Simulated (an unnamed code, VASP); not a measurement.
Two plane-wave programs on AgBr

```xyz
2
Lattice="0.0000 2.9630 2.9630 2.9630 0.0000 2.9630 2.9630 2.9630 0.0000" Properties=species:S:1:pos:R:3 pbc="T T T"
Ag    0.0000    0.0000    0.0000
Br    2.9630    2.9630    2.9630
```

Alike in both runs: task single point; functional PBEsol; k mesh 6 × 6 × 6; occupations gaussian, width 0.1 eV; no spin polarisation.

|  | VASP | unnamed code |
| --- | --- | --- |
| version | VASP 6.6.1 | unnamed code |
| potentials or method | VASP PAW PBE potentials, release 64 (Ag, Br), cutoff 500 eV | scalar-relativistic, plane waves, PAW |
| valence electrons in the cell | 18 | 26 |

```csv
,VASP,unnamed code,unnamed code less VASP
gap on the k mesh at the Fermi level (eV),0.54,0.54,0.000
least direct gap on the mesh (eV),2.16,2.16,+0.001
pressure (GPa),-4.8,-4.8,+0.02
```

VASP's potentials were made for PBE, not for PBEsol. VASP's potentials hold 18 valence electrons a cell and the unnamed code's 26, so a difference there can come from the potentials and not from the codes.

How long it took:

- unnamed code: 0.93 s of wall time on 1 thread of an Intel Xeon Platinum 8375C (Ice Lake), started by `dft run input.yaml --threads 1 --pin off --max-ram 1331MiB --backend cpu --events-out ev --progress --plain --runs-dir out`.

Each time is that of a single run on a host shared with other jobs, which can slow it. A time includes anything else that the run computed. The unnamed code was a development build.
